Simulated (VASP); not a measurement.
# Ru2C (Fd-3m) in VASP: a series of runs, part 2 of 2

VASP 6.6.1. Earlier steps stand in the parts before.

**3. Relaxation of cell and atoms, PBE**

This run uses another cell than the first one, of 13.36 Å³/atom.

Contents of INCAR:

```
ALGO = Normal
EDIFF = 1E-7
EDIFFG = -0.04
ENCUT = 600
GGA = PE
GGA_COMPAT = F
IBRION = 2
ISIF = 3
ISMEAR = 0
LASPH = T
LCHARG = F
LREAL = F
LWAVE = F
NELM = 120
NELMIN = 4
NSW = 90
PREC = Accurate
SIGMA = 0.1
```

Contents of KPOINTS:

```
k-points
0
Gamma
  4 4 4
```

Contents of POSCAR:

```
Ru2C
1.0
    0.0000000000      3.4219967000      3.4219967000
    3.4219967000      0.0000000000      3.4219967000
    3.4219967000      3.4219967000      0.0000000000
Ru C
4 2
Direct
    0.6250000000      0.6250000000      0.6250000000
    0.1250000000      0.6250000000      0.6250000000
    0.6250000000      0.6250000000      0.1250000000
    0.6250000000      0.1250000000      0.6250000000
    0.0000000000      0.0000000000      0.0000000000
    0.2500000000      0.2500000000      0.2500000000
```

Potentials or basis: VASP PAW PBE potentials, release 64 (Ru_pv, C).

The run is started by

```console
> cat potpaw_PBE.64/Ru_pv/POTCAR potpaw_PBE.64/C/POTCAR > POTCAR
> mpirun -np 1 vasp_std > vasp.out
```

OUTCAR:

```text
EDIFF = 1E-7
   EDIFFG = -0.04
   ENCUT = 600
   GGA = PE
   IBRION = 2
   ISIF = 3
   ISMEAR = 0
   LASPH = T
   LREAL = F
   NELM = 120
   NELMIN = 4
   NSW = 90
   PREC = Accurate

 ion  position               nearest neighbor table
   1  0.625  0.625  0.625-   2 2.42   3 2.42   4 2.42   3 2.42   4 2.42   2 2.42
   2  0.125  0.625  0.625-   1 2.42   3 2.42   4 2.42   1 2.42   3 2.42   4 2.42
   3  0.625  0.625  0.125-   1 2.42   1 2.42   2 2.42   4 2.42   4 2.42   2 2.42
   4  0.625  0.125  0.625-   1 2.42   3 2.42   1 2.42   2 2.42   3 2.42   2 2.42
   5  0.000  0.000  0.000-
   6  0.250  0.250  0.250-

  LATTYP: Found a face centered cubic cell.
 ALAT       =     6.8439934000

  Lattice vectors:

 A1 = (   0.0000000000,   3.4219967000,   3.4219967000)
 A2 = (   3.4219967000,   0.0000000000,   3.4219967000)
 A3 = (   3.4219967000,   3.4219967000,   0.0000000000)

Analysis of symmetry for initial positions (statically):
=====================================================================
 Subroutine PRICEL returns:
 Original cell was already a primitive cell.

 Routine SETGRP: Setting up the symmetry group for a
 face centered cubic supercell.

 Subroutine GETGRP returns: Found 48 space group operations
[... 149 lines left out ...]

--------------------------------------- Ionic step        1  -------------------------------------------

 number of electron      64.0000009 magnetization

 Free energy of the ion-electron system (eV)
  ---------------------------------------------------
  ext. energy  EPLUGINS =         0.00000000
  ---------------------------------------------------
  free energy    TOTEN  =       -39.74513444 eV

  energy without entropy =      -39.69407573  energy(sigma->0) =      -39.71960508

------------------------ aborting loop because EDIFF is reached ----------------------------------------

  FORCE on cell =-STRESS in cart. coord.  units (eV):
  Direction    XX          YY          ZZ          XY          YZ          ZX
  --------------------------------------------------------------------------------------
  -------------------------------------------------------------------------------------
  Total        6.8448839      6.8448839      6.8448839      0.0000000      0.0000000      0.0000000
  in kB      136.8383777    136.8383777    136.8383777      0.0000000      0.0000000      0.0000000
  external PRESSURE =     136.8383777 kB  Pullay stress =       0.0000000 kB
[... 67 lines left out ...]
--------------------------------------- Ionic step        3  -------------------------------------------

 number of electron      63.9999990 magnetization

 Free energy of the ion-electron system (eV)
  ---------------------------------------------------
  ext. energy  EPLUGINS =         0.00000000
  ---------------------------------------------------
  free energy    TOTEN  =       -39.95718507 eV

  energy without entropy =      -39.89778670  energy(sigma->0) =      -39.92748589

 E-fermi :   8.5811     XC(G=0): -12.3863

 val. band max:        8.5443753736   @ k =   0.5000   0.2500   0.0000
 cond. band min:       8.5922023231   @ k =   0.5000   0.0000   0.0000
 fundamental gap:      0.0478269494
 Fermi energy:         8.5810985743

 k-point     1 :       0.0000    0.0000    0.0000
  band No.  band energies     occupation
      1     -36.0484      2.00000
      2     -34.9600      2.00000
      3     -34.9600      2.00000
      4     -34.9600      2.00000
      5     -34.5722      2.00000
      6     -34.5722      2.00000
[... 350 lines left out ...]
  FREE ENERGIE OF THE ION-ELECTRON SYSTEM (eV)
  ---------------------------------------------------
  free  energy   TOTEN  =       -39.9571850739 eV

  energy  without entropy=      -39.8977867005  energy(sigma->0) =      -39.92748589

 reached required accuracy - stopping structural energy minimisation
```

OSZICAR:

```text
N       E                     dE             d eps       ncg     rms          rms(c)
DAV:   1     0.791189861041E+03    0.79119E+03   -0.41577E+04   608   0.200E+03
DAV:   2    -0.986308140063E+01   -0.80105E+03   -0.77835E+03   650   0.568E+02
DAV:   3    -0.407312787566E+02   -0.30868E+02   -0.29344E+02   824   0.103E+02
[... 42 lines left out ...]
DAV:   9    -0.399571795060E+02    0.33901E-03   -0.11594E-03   808   0.112E-01    0.113E-02
DAV:  10    -0.399571864403E+02   -0.69343E-05   -0.54344E-05   724   0.342E-02    0.100E-02
DAV:  11    -0.399571862627E+02    0.17756E-06   -0.21036E-06   646   0.669E-03    0.730E-03
DAV:  12    -0.399571850579E+02    0.12048E-05   -0.62697E-06   702   0.672E-03    0.217E-03
DAV:  13    -0.399571850739E+02   -0.15977E-07   -0.42959E-07   652   0.235E-03
   3 F= -.39957185E+02 E0= -.39927486E+02  d E =-.212051E+00
```

CONTCAR:

```text
Ru2C
   1.00000000000000
     0.0000000000000000    3.4969364867271993    3.4969364867271993
     3.4969364867271993    0.0000000000000000    3.4969364867271993
     3.4969364867271993    3.4969364867271993    0.0000000000000000
  Ru              C
     4     2
Direct
     0.6250000000000000    0.6250000000000000    0.6250000000000000
     0.1250000000000000    0.6250000000000000    0.6250000000000000
     0.6250000000000000    0.6250000000000000    0.1250000000000000
     0.6250000000000000    0.1250000000000000    0.6250000000000000
     0.0000000000000000    0.0000000000000000    0.0000000000000000
     0.2500000000000000    0.2500000000000000    0.2500000000000000

  0.00000000E+00  0.00000000E+00  0.00000000E+00
  0.00000000E+00  0.00000000E+00  0.00000000E+00
  0.00000000E+00  0.00000000E+00  0.00000000E+00
  0.00000000E+00  0.00000000E+00  0.00000000E+00
  0.00000000E+00  0.00000000E+00  0.00000000E+00
  0.00000000E+00  0.00000000E+00  0.00000000E+00
```

Run time: 3.1 min. Hardware: 1 thread of Intel Xeon 8481C, shared host; peak memory 0.25 GiB.

What came out:

```
Free energy                           : -39.9572 eV
Relaxed volume                        : 14.25 Å³/atom
Relaxed cell                          : a = 4.945 Å, b = 4.945 Å, c = 4.945 Å, α = 60.00°, β = 60.00°, γ = 60.00°
Space group after relaxing (to 0.1 Å) : Fd-3m (No. 227)
Energy gained by relaxing             : 35.3 meV/atom
Ionic steps                           : 3
Pressure after relaxing               : -0.3 GPa
Band gap on the k mesh                : zero (bands 32 and 33 overlap by 0.30 eV)
```

The path:
| step | energy change (eV) | largest force (eV/Å) | pressure (GPa) | volume (Å³) |
| --- | --- | --- | --- | --- |
| 1 | 0.0000 | 0.0000 | 13.68 | 80.14 |
| 2 | 0.2240 | 0.0000 | -14.59 | 94.12 |
| 3 | -0.2121 | 0.0000 | -0.30 | 85.53 |

Final structure:
```
Ru C
1.0
     0.00000    3.49694    3.49694
     3.49694    0.00000    3.49694
     3.49694    3.49694    0.00000
Ru C
4 2
Direct
  0.62500 0.62500 0.62500
  0.12500 0.62500 0.62500
  0.62500 0.62500 0.12500
  0.62500 0.12500 0.62500
  0.00000 0.00000 0.00000
  0.25000 0.25000 0.25000
```

Levels at points of the mesh, in eV from the Fermi level:
| k point | band 28 | band 29 | band 30 | band 31 | band 32 | band 33 | band 34 | band 35 |
| --- | --- | --- | --- | --- | --- | --- | --- | --- |
| (0.00, 0.00, 0.00) | 0.11 | 0.11 | 0.11 | 0.17 | 0.17 | 0.17 | 0.36 | 0.36 |
| (0.50, 0.00, 0.00) | -1.42 | -1.42 | -0.25 | -0.25 | 0.01 | 0.11 | 0.28 | 0.28 |
| (0.50, 0.50, 0.00) | -1.88 | -1.70 | -1.70 | -1.32 | -1.32 | -0.06 | -0.06 | 0.27 |

Caveat: the k points lie up to 0.39 Å⁻¹ apart in the final cell.

**4. Single point, PBE, collinear spin, ferromagnetic start**

Contents of INCAR:

```
PREC = Accurate ; ENCUT = 600
EDIFF = 1E-6 ; ISMEAR = 0
SIGMA = 0.1 ; LREAL = False
LASPH = True ; NELM = 200
ALGO = Normal ; ISIF = 2
LWAVE = False ; LCHARG = False
ISPIN = 2 ; MAGMOM = 1 1 1 1 0 0
LORBIT = 11 ; LMAXMIX = 4
GGA = PE ; NBANDS = 45
GGA_COMPAT = False
```

Contents of KPOINTS:

```
regular mesh
0
Gamma
  4 4 4
```

Contents of POSCAR:

```
Ru2C
1.0
    0.0000000000      3.4965430110      3.4965430110
    3.4965430110      0.0000000000      3.4965430110
    3.4965430110      3.4965430110      0.0000000000
Ru C
4 2
Direct
    0.1250000000      0.1250000000      0.1250000000
    0.6250000000      0.1250000000      0.1250000000
    0.1250000000      0.1250000000      0.6250000000
    0.1250000000      0.6250000000      0.1250000000
    0.5000000000      0.5000000000      0.5000000000
    0.7500000000      0.7500000000      0.7500000000
```

Potentials or basis: VASP PAW PBE potentials, release 64 (Ru_pv, C).

The run is started by

```console
> cat potpaw_PBE.64/Ru_pv/POTCAR potpaw_PBE.64/C/POTCAR > POTCAR
> mpirun -np 1 vasp_std > vasp.out
```

OUTCAR:

```text
PREC = Accurate
   ENCUT = 600
   EDIFF = 1E-6
   ISMEAR = 0
   LREAL = False
   LASPH = True
   NELM = 200
   ISIF = 2
   ISPIN = 2
   LORBIT = 11
   GGA = PE

 ion  position               nearest neighbor table
   1  0.125  0.125  0.125-   2 2.47   3 2.47   4 2.47   3 2.47   4 2.47   2 2.47
   2  0.625  0.125  0.125-   1 2.47   3 2.47   4 2.47   1 2.47   3 2.47   4 2.47
   3  0.125  0.125  0.625-   1 2.47   1 2.47   2 2.47   4 2.47   4 2.47   2 2.47
   4  0.125  0.625  0.125-   1 2.47   3 2.47   1 2.47   2 2.47   3 2.47   2 2.47
   5  0.500  0.500  0.500-
   6  0.750  0.750  0.750-

  LATTYP: Found a face centered cubic cell.
 ALAT       =     6.9930860220

[... 974 lines left out ...]
      0.87414      0.87414      0.87414         0.000000     -0.000000      0.000000
      0.87414      2.62241      2.62241         0.000000     -0.000000      0.000000
      2.62241      2.62241      0.87414         0.000000     -0.000000      0.000000
      2.62241      0.87414      2.62241         0.000000     -0.000000      0.000000
      3.49654      3.49654      3.49654        -0.000000      0.000000      0.000000
      5.24481      5.24481      5.24481        -0.000000     -0.000000     -0.000000
 -----------------------------------------------------------------------------------
    total drift:                                0.000000     -0.000000      0.000000

  FREE ENERGIE OF THE ION-ELECTRON SYSTEM (eV)
  ---------------------------------------------------
  free  energy   TOTEN  =       -39.9798415457 eV

  energy  without entropy=      -39.9326162818  energy(sigma->0) =      -39.95622891

 total charge

# of ion       s       p       d       tot
------------------------------------------
    1        0.382   6.240   6.081  12.703
    2        0.382   6.240   6.081  12.703
    3        0.382   6.240   6.081  12.703
    4        0.382   6.240   6.081  12.703
    5        1.040   0.939   0.000   1.979
    6        1.040   0.939   0.000   1.979
--------------------------------------------------
tot          3.607  26.839  24.324  54.770

 magnetization (x)

# of ion       s       p       d       tot
------------------------------------------
    1        0.007   0.001   0.431   0.439
    2        0.007   0.001   0.431   0.439
    3        0.007   0.001   0.431   0.439
    4        0.007   0.001   0.431   0.439
    5        0.002  -0.042   0.000  -0.041
    6        0.002  -0.042   0.000  -0.041
--------------------------------------------------
tot          0.030  -0.079   1.724   1.674
```

OSZICAR:

```text
N       E                     dE             d eps       ncg     rms          rms(c)
DAV:   1     0.776188988746E+03    0.77619E+03   -0.40551E+04  1440   0.166E+03
DAV:   2    -0.146778492540E+02   -0.79087E+03   -0.75875E+03  1531   0.493E+02
DAV:   3    -0.413510091372E+02   -0.26673E+02   -0.25251E+02  1643   0.932E+01
DAV:   4    -0.418313368117E+02   -0.48033E+00   -0.47824E+00  1611   0.112E+01
DAV:   5    -0.418433938398E+02   -0.12057E-01   -0.12055E-01  1815   0.158E+00    0.254E+01
DAV:   6    -0.420737478821E+02   -0.23035E+00   -0.11547E+01  1685   0.216E+01    0.149E+01
DAV:   7    -0.401425841470E+02    0.19312E+01   -0.32915E+00  1688   0.104E+01    0.810E+00
DAV:   8    -0.399757772580E+02    0.16681E+00   -0.65971E-01  1537   0.463E+00    0.211E+00
DAV:   9    -0.399806633403E+02   -0.48861E-02   -0.21700E-02  1649   0.813E-01    0.792E-01
DAV:  10    -0.399797259345E+02    0.93741E-03   -0.33444E-03  1709   0.400E-01    0.248E-01
DAV:  11    -0.399798083266E+02   -0.82392E-04   -0.31069E-04  1714   0.114E-01    0.786E-02
DAV:  12    -0.399798257373E+02   -0.17411E-04   -0.89376E-05  1607   0.528E-02    0.405E-02
DAV:  13    -0.399798389300E+02   -0.13193E-04   -0.11723E-05  1728   0.242E-02    0.120E-02
DAV:  14    -0.399798414597E+02   -0.25297E-05   -0.27388E-06  1217   0.935E-03    0.630E-03
DAV:  15    -0.399798415457E+02   -0.85995E-07   -0.53562E-07   810   0.486E-03
   1 F= -.39979842E+02 E0= -.39956229E+02  d E =-.472253E-01  mag=     1.6911
```

stdout:

```text
POSCAR found type information on POSCAR RuC
 POSCAR found :  2 types and       6 ions
 scaLAPACK will be used
 LDA part: xc-table for (Slater+PW92), standard interpolation
 POSCAR, INCAR and KPOINTS ok, starting setup
 FFT: planning ... GRIDC
 FFT: planning ... GRID_SOFT
 FFT: planning ... GRID
 WAVECAR not read
 entering main loop
```

Run time: 1.8 min. Hardware: 1 thread of Intel Xeon 8481C, shared host; peak memory 0.3 GiB.

What came out:

```
Free energy                                           : -39.9798 eV
Pressure                                              : 0.4 GPa
Net moment                                            : 1.69 μB per cell
Site moments                                          : Ru +0.44; C -0.04 μB
Valence electrons inside the program's atomic spheres : Ru 12.70; C 1.98
```

Levels at points of the mesh, in eV from the Fermi level:
Spin up:
```csv
k point,band 28,band 29,band 30,band 31,band 32,band 33,band 34,band 35,band 36,band 37
"(0.00, 0.00, 0.00)",-0.10,-0.10,-0.10,0.01,0.01,0.01,0.16,0.16,1.36,1.36
"(0.50, 0.00, 0.00)",-1.55,-1.55,-0.36,-0.36,-0.20,0.10,0.10,0.16,0.36,0.36
"(0.50, 0.50, 0.00)",-1.98,-1.86,-1.86,-1.45,-1.45,-0.21,-0.21,0.08,0.08,1.63
```
Spin down:
| k point | band 28 | band 29 | band 30 | band 31 | band 32 | band 33 | band 34 | band 35 |
| --- | --- | --- | --- | --- | --- | --- | --- | --- |
| (0.00, 0.00, 0.00) | 0.36 | 0.36 | 0.36 | 0.39 | 0.39 | 0.39 | 0.61 | 0.61 |
| (0.50, 0.00, 0.00) | -1.27 | -1.27 | -0.08 | -0.08 | 0.09 | 0.25 | 0.50 | 0.50 |
| (0.50, 0.50, 0.00) | -1.75 | -1.50 | -1.50 | -1.15 | -1.15 | 0.13 | 0.13 | 0.50 |

Caveat: the k points lie up to 0.39 Å⁻¹ apart.

**5. Summary**

| task | spin | cell | gap on the mesh (eV) | pressure (GPa) |
| --- | --- | --- | --- | --- |
| single point | off | a = 4.945 Å, angles 60.0°, 6 atoms | none | -0.2 |
| relaxation of cell and atoms | off | relaxed from a = 4.839 Å, angles 60.0°, 6 atoms | none | -0.3 |
| single point | collinear, ferromagnetic start | a = 4.945 Å, angles 60.0°, 6 atoms | none | 0.4 |

Alike in all rows: level PBE; potentials or basis VASP PAW PBE potentials, release 64 (Ru_pv, C); k mesh 4 × 4 × 4; cutoff (eV) 600; smearing gaussian 0.1 eV.

Caveats: all runs use coarse meshes.

Total energies depend on the potentials used, so only differences within one code and one set of settings carry meaning.

The gap in the log of VASP goes by the Fermi energy; the results here count the filled bands.